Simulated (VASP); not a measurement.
Wanted: the native input for a VASP 6.6.1 run.

* Task: single point
* Functional: PBE
* Potentials or basis: VASP PAW PBE potentials, release 64 (B, N, Sb)
* Cutoff: 520 eV
* k mesh: 1 × 1 × 1
* Occupations: gaussian, width 0.01 eV
* Spin: no spin polarisation
* Dipole correction: no
* Further INCAR settings: LREAL = Auto; ALGO = Normal; EDIFF = 1e-06; NBANDS = 546

The structure of B108SbN107 (a cell with a defect) lies in POSCAR:

```
B108SbN107
1.0
   11.1975469267      6.4649067324      0.0000000000
  -11.1975469267      6.4649067324      0.0000000000
    0.0000000000      0.0000000000     12.9909657524
B N Sb
108 107 1
Direct
   -0.0001518930      0.2222365893      0.1207423952
    0.1110276282      0.1111021148      0.1209387420
    0.2221612986     -0.0000776390      0.1207513065
   -0.0005104648      0.1108601812      0.3673533083
    0.1108300683     -0.0004793530      0.3673616109
    0.2207642694      0.2207952973      0.3533920020
    0.0007041628      0.2226912448      0.6263780317
    0.1120307922      0.1120056748      0.6313587373
    0.2227162548      0.0006782995      0.6263871147
    0.0000384409      0.1110302594      0.8761361810
    0.1111224683     -0.0000537227      0.8761364566
    0.2220889289      0.2219973377      0.8860933541
   -0.0001904485      0.5555274875      0.1207819105
    0.1108636862      0.4444100425      0.1205289398
    0.2221245016      0.3333732276      0.1218831012
   -0.0007753244      0.4442141208      0.3688870293
    0.1077753418      0.3319873400      0.3556120090
    0.2200032889      0.5564422444      0.3556441770
   -0.0002330077      0.5554093738      0.6218652341
    0.1113660426      0.4444330170      0.6319903965
    0.2220494750      0.3336679603      0.6543026015
    0.0002013565      0.4444504212      0.8748015700
    0.1111367393      0.3332456236      0.8813528531
    0.2223413843      0.5556553239      0.8813557682
   -0.0000228524      0.8889349015      0.1207928746
    0.1110014795      0.7777432179      0.1209333516
    0.2220215967      0.6665835706      0.1207658901
    0.0004173325      0.7781233729      0.3710150308
    0.1102754246      0.6665400755      0.3710039104
    0.2218591597      0.8879820864      0.3709898697
    0.0001284347      0.8891265133      0.6218691915
    0.1111252810      0.7777668406      0.6193807749
    0.2224448040      0.6661756342      0.6263763251
    0.0000605003      0.7777311477      0.8733012542
    0.1112615650      0.6666880719      0.8733067322
    0.2223050424      0.8889320926      0.8733081075
    0.3332988156      0.2221977208      0.1218875604
    0.4443347790      0.1109376488      0.1205308127
    0.5554522481     -0.0001156123      0.1207757471
    0.3319572408      0.1078087611      0.3556254474
    0.4441837784     -0.0007444774      0.3688862196
    0.5564110794      0.2200346996      0.3556475647
    0.3336932317      0.2220239811      0.6543028514
    0.4444585655      0.1113399260      0.6319921734
    0.5554347137     -0.0002591609      0.6218607536
    0.3333376614      0.1110454344      0.8813408114
    0.4445424904      0.0001091623      0.8747996962
    0.5557466554      0.2222500052      0.8813222444
    0.3331601301      0.5554447193      0.1219065159
    0.4443350755      0.4444084218      0.1222499156
    0.5553706594      0.3332337646      0.1219082132
    0.3203107605      0.4442074462      0.3691925946
    0.4441804294      0.3203492232      0.3692030691
    0.5680293718      0.5680592566      0.3692529614
    0.3328172596      0.5552007094      0.6542754533
    0.4444634499      0.4444371557      0.6787103602
    0.5552272572      0.3327922034      0.6542713594
    0.3331718961      0.4444507913      0.8907682507
    0.4445413997      0.3330813332      0.8907474625
    0.5559102580      0.5558198167      0.8907473360
    0.3332175006      0.8887669576      0.1207734135
    0.4443350286      0.7777168895      0.1209753554
    0.5555097656      0.6666191321      0.1219330639
    0.3328435528      0.7775686867      0.3673841055
    0.4441818002      0.6676298009      0.3534582333
    0.5555236581      0.8889080425      0.3673920722
    0.3334808024      0.8887644042      0.6218712333
    0.4444576436      0.7768623270      0.6313297939
    0.5560998621      0.6668409619      0.6542326975
    0.3334584687      0.7778703039      0.8761356103
    0.4445418655      0.6669032043      0.8860882075
    0.5556264162      0.8889540244      0.8761254345
    0.6665082675      0.2220959916      0.1207578207
    0.7776682213      0.1110768918      0.1209205468
    0.8888599402      0.0000527054      0.1207851651
    0.6665091423      0.1103053290      0.3709923697
    0.7780926751      0.0004475400      0.3709995930
    0.8879504520      0.2218887154      0.3709792867
    0.6662011436      0.2224194149      0.6263678819
    0.7777924899      0.1111001229      0.6193680664
    0.8891518994      0.0001031568      0.6218625897
    0.6667800527      0.1111693068      0.8732911824
    0.7778232426     -0.0000318486      0.8733005970
    0.8890242425      0.2222126549      0.8732981859
    0.6665449274      0.5555837367      0.1219336613
    0.7776419491      0.4444093332      0.1209724496
    0.8886923685      0.3332927658      0.1207665691
    0.6676009224      0.4442130580      0.3534639729
    0.7775379804      0.3328735071      0.3673832254
    0.8888777895      0.5555542460      0.3674044571
    0.6668659723      0.5560735075      0.6542314299
    0.7768881164      0.4444322822      0.6313258312
    0.8887905733      0.3334558076      0.6218619999
    0.6669933763      0.4444503560      0.8860505421
    0.7779616858      0.3333663356      0.8761057101
    0.8890455598      0.5555342612      0.8761099451
    0.6666482368      0.8888970157      0.1207910193
    0.7778060388      0.7778811915      0.1205889728
    0.8888215609      0.6667231664      0.1207981958
    0.6683618584      0.7806168852      0.3556932581
    0.7805862632      0.6683918093      0.3557014949
    0.8891436927      0.8891739200      0.3689124254
    0.6664720326      0.8881898841      0.6263558519
    0.7775512027      0.7775256935      0.6319590932
    0.8882153144      0.6664464841      0.6263613822
    0.6667420070      0.7778547401      0.8813331186
    0.7779459550      0.6666501608      0.8813206831
    0.8888835516      0.8887912849      0.8748030450
   -0.0017170014      0.2213275119      0.3654809843
    0.1105762949      0.1106067413      0.3633911986
    0.2212980192     -0.0016848012      0.3654934669
   -0.0000882991      0.1111375225      0.1209162718
    0.1110621212     -0.0000139837      0.1209236955
    0.2220889766      0.2221626141      0.1214344491
    0.0000847183      0.2221799343      0.8761657142
    0.1110878184      0.1109955493      0.8793958029
    0.2222721743     -0.0000074486      0.8761653783
    0.0006838061      0.1115212554      0.6246494750
    0.1115465111      0.0006585216      0.6246564074
    0.2227286460      0.2227034734      0.6472338399
   -0.0005644974      0.5553356575      0.3715249872
    0.1095845806      0.4442141473      0.3610033260
    0.2177607299      0.3310631693      0.3475202609
   -0.0002720568      0.4444104573      0.1205709316
    0.1108472775      0.3333196668      0.1206329679
    0.2219376975      0.5555006409      0.1206521146
    0.0001533513      0.5555526824      0.8733665853
    0.1112531246      0.4444504026      0.8786603631
    0.2219799849      0.3331013611      0.8883260416
    0.0002990396      0.4444325309      0.6230659989
    0.1118857686      0.3335580709      0.6363643796
    0.2227594258      0.5553086370      0.6363568241
    0.0000554327      0.8889644435      0.3715221211
    0.1108511958      0.7775487120      0.3737182885
    0.2211696868      0.6671007617      0.3655168324
   -0.0000392181      0.7778197123      0.1209295678
    0.1109248046      0.6666264427      0.1209098465
    0.2221184403      0.8887830039      0.1208997162
    0.0000334127      0.8888389489      0.8733764846
    0.1112090973      0.7777837745      0.8717162256
    0.2223549498      0.6667208404      0.8761711313
   -0.0003438489      0.7776115599      0.6203316778
    0.1112812441      0.6664525237      0.6203317338
    0.2224388449      0.8892376590      0.6203364757
    0.3310343100      0.2177958397      0.3475358785
    0.4441834468      0.1096159467      0.3610092471
    0.5553050794     -0.0005344591      0.3715138080
    0.3332444856      0.1109206938      0.1206381965
    0.4443349028     -0.0001979165      0.1205709907
    0.5554252866      0.2220113367      0.1206498762
    0.3331934406      0.2218888068      0.8883131752
    0.4445422079      0.1111614607      0.8786407304
    0.5556448118      0.0000613083      0.8733660535
    0.3335836540      0.1118601224      0.6363694474
    0.4444576211      0.0002727801      0.6230695601
    0.5553342026      0.2227338592      0.6363512761
    0.3309128212      0.5573654816      0.3475706804
    0.5573355804      0.3309461200      0.3475781783
    0.3332217220      0.4444087639      0.1221957581
    0.4443347451      0.3332951921      0.1222038907
    0.5554487628      0.5555226603      0.1222135880
    0.3333291009      0.5557997320      0.8883274063
    0.4445417336      0.4444511859      0.8935580489
    0.5558896534      0.3332379206      0.8882851871
    0.3316069266      0.4444374555      0.6745479284
    0.4444642062      0.3315817928      0.6745457752
    0.5573096669      0.5572834033      0.6744702710
    0.3330625445      0.8883447023      0.3715102219
    0.4441834427      0.7778205955      0.3634414939
    0.5574519237      0.6706278829      0.3476209029
    0.3331842808      0.7776821078      0.1209396851
    0.4443349413      0.6666555110      0.1214853472
    0.5554856185      0.8888329045      0.1209500471
    0.3334403853      0.8889592298      0.8733764225
    0.4445426897      0.7779046844      0.8793878418
    0.5557546508      0.6670113654      0.8883053403
    0.3335940036      0.7773466995      0.6246465370
    0.4444577108      0.6661621608      0.6471794476
    0.5553213184      0.8882097166      0.6246340828
    0.6670699025      0.2212001359      0.3655125208
    0.7775175035      0.1108807823      0.3737031037
    0.8889337602      0.0000853532      0.3715118472
    0.6665512123      0.1109996799      0.1208978985
    0.7777447639      0.0000365351      0.1209172478
    0.8887087309      0.2221940445      0.1208879122
    0.6668121815      0.2222628922      0.8761390134
    0.7778759467      0.1111166082      0.8717045137
    0.8889313284     -0.0000589553      0.8733756499
    0.6664776645      0.1112555409      0.6203215076
    0.7776365601     -0.0003695060      0.6203200939
    0.8892633869      0.2224136917      0.6203232282
    0.6705985114      0.5574817987      0.3476237876
    0.7777909681      0.4442139197      0.3634480822
    0.8883138334      0.3330923416      0.3715061660
    0.6665806873      0.4444085813      0.1214819734
    0.7776072368      0.3332588417      0.1209318082
    0.8887577693      0.5555605470      0.1209529883
    0.6671008774      0.5556625369      0.8882788236
    0.7779950052      0.4444503348      0.8793532337
    0.8890512121      0.3333480646      0.8733603699
    0.6661877336      0.4444323720      0.6471711863
    0.7773724179      0.3335687540      0.6246383407
    0.8882360220      0.5552962738      0.6246375613
    0.6671969638      0.8901129280      0.3655357965
    0.7787803806      0.7788105796      0.3610739500
    0.8900820826      0.6672272950      0.3655530047
    0.6667320805      0.7778977881      0.1207045989
    0.7778224721      0.6668071160      0.1207079796
    0.8889414605      0.8890169325      0.1206108249
    0.6667296842      0.8889074913      0.8761555463
    0.7778305100      0.7777387669      0.8786396636
    0.8889989406      0.6666374334      0.8761444514
    0.6661568406      0.7770068693      0.6363179332
    0.7770322012      0.6661314666      0.6363186683
    0.8886202401      0.8885949864      0.6230638238
    0.4441236568      0.4441678197      0.4760083702
```

These files were run (other wordings do the same):

INCAR

```
PREC = Accurate ; ENCUT = 520
EDIFF = 1E-6 ; ISMEAR = 0
SIGMA = 0.01 ; LREAL = Auto
LASPH = T ; NELM = 120
ALGO = Normal ; ISIF = 2
LWAVE = F ; LCHARG = F
GGA = PE ; NBANDS = 546
GGA_COMPAT = F ; NCORE = 4
```

KPOINTS

```
regular mesh
0
Gamma
  1 1 1
```

Potentials or basis: VASP PAW PBE potentials, release 64 (B, N, Sb).

Launch:

```console
$ cat potpaw_PBE.64/B/POTCAR potpaw_PBE.64/N/POTCAR potpaw_PBE.64/Sb/POTCAR > POTCAR
$ mpirun -np 4 vasp_gam > vasp.out
```

Results of the run:

```json
{
 "Pressure": "9.3 GPa",
 "Largest force": "0.273 eV/Å",
 "Band gap on the k mesh": "2.96 eV"
}
```

Caveat: the k points lie up to 0.56 Å⁻¹ apart; spin-orbit coupling is left out, which moves the levels of the heavy elements.

Run time: 13 min on 4 MPI ranks on Intel(R) Xeon(R) Platinum 8259CL CPU @ 2.50GHz (Skylake/Cascade Lake) (shared host), peak memory 0.59 GiB a rank.
